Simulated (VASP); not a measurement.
Runs of VASP 6.6.1 on Mn. The structure is that of space group P6_3/mmc (No. 194), or close to it. The cells are those of the table. This isn't the form of Mn at room conditions, which is a 58-atom cubic cell.

| cell | gap on the mesh (eV) | pressure (GPa) |
| --- | --- | --- |
| a = 2.450, b = 2.450, c = 3.959 Å, angles 90.0, 90.0, 120.0°, 2 atoms | none | 12.4 |
| a = 2.548, b = 2.548, c = 4.118 Å, angles 90.0, 90.0, 120.0°, 2 atoms | none | -18.1 |
| a = 2.380, b = 2.380, c = 3.846 Å, angles 90.0, 90.0, 120.0°, 2 atoms | none | (b) |
| a = 2.516, b = 2.516, c = 4.066 Å, angles 90.0, 90.0, 120.0°, 2 atoms | none | -10.1 |
| a = 2.484, b = 2.484, c = 4.013 Å, angles 90.0, 90.0, 120.0°, 2 atoms | none | (a) |
| a = 2.415, b = 2.415, c = 3.903 Å, angles 90.0, 90.0, 120.0°, 2 atoms | none | 28.0 |

Alike in all rows: task single point; level PBE; potentials or basis VASP PAW PBE potentials, release 64 (Mn_pv); no spin polarisation; k mesh 24 × 24 × 13; cutoff (eV) 520; smearing fermi-dirac 0.1 eV.

Estimate the missing entries.

(a) 0.0; (b) 47.3.

Caveats: the run has no spin polarisation; the cell stands under pressure (at least some runs); the cell stands under tension (at least some runs).

A gap of «none» marks levels without a gap at the run's occupations.

Cost: 6 timed runs behind this (PBE single point; inputs of 2 atoms) needed 52 to 64 s of wall time each (median 58 s), on one MPI rank of Intel Xeon 6975P-C (Granite Rapids). Launch command: `mpirun -np 1 vasp_std > vasp.out`. The hosts were shared with other jobs, which can slow a run.
